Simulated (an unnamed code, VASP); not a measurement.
**Cd in VASP and in the unnamed code**

```
CELL_PARAMETERS angstrom
3.01376 0.00000 0.00000
-1.50688 2.60999 0.00000
0.00000 0.00000 5.30110
ATOMIC_POSITIONS crystal
Cd 0.33333 0.66667 0.25000
Cd 0.66667 0.33333 0.75000
```

Alike in both runs: functional PBEsol; k mesh 12 × 12 × 4; occupations gaussian, width 0.1 eV; no spin polarisation.

The unnamed code relaxed the structure, and its values are those at the end. VASP's run is a single point on that final structure, the one shown.

|  | VASP | unnamed code |
| --- | --- | --- |
| version | VASP 6.6.1 | unnamed code |
| potentials or method | VASP PAW PBE potentials, release 64 (Cd) | scalar-relativistic, plane waves, PAW |
| plane-wave cutoff (eV) | 520 | 420 |
| valence electrons in the cell | 24 | 40 |

The unnamed code gave:

| Property | Result |
| --- | --- |
| gap on the k mesh at the Fermi level (eV) | none |
| pressure (GPa) | -0.3 |

Problem. Which values does VASP return?

Solution. gap on the k mesh at the Fermi level (eV): none; pressure (GPa): 0.1.

VASP's potentials were made for PBE, not for PBEsol. A gap of «none» marks a metal or a gap that the smearing closes. VASP's potentials hold 24 valence electrons a cell and the unnamed code's 40, so a difference there can come from the potentials and not from the codes.

Run times:

- unnamed code: 18 s of wall time on 1 thread of an Intel Xeon Platinum 8488C (Sapphire Rapids), started by `dft run input.yaml --threads 1 --pin off --max-ram 2560MiB --backend cpu --events-out ev --progress --plain --runs-dir out`.

Each run was timed once on a host shared with other jobs, which can slow it. The unnamed code's time covers its whole relaxation, of 12 steps. The unnamed code was a development build. These times show the scale of the cost.
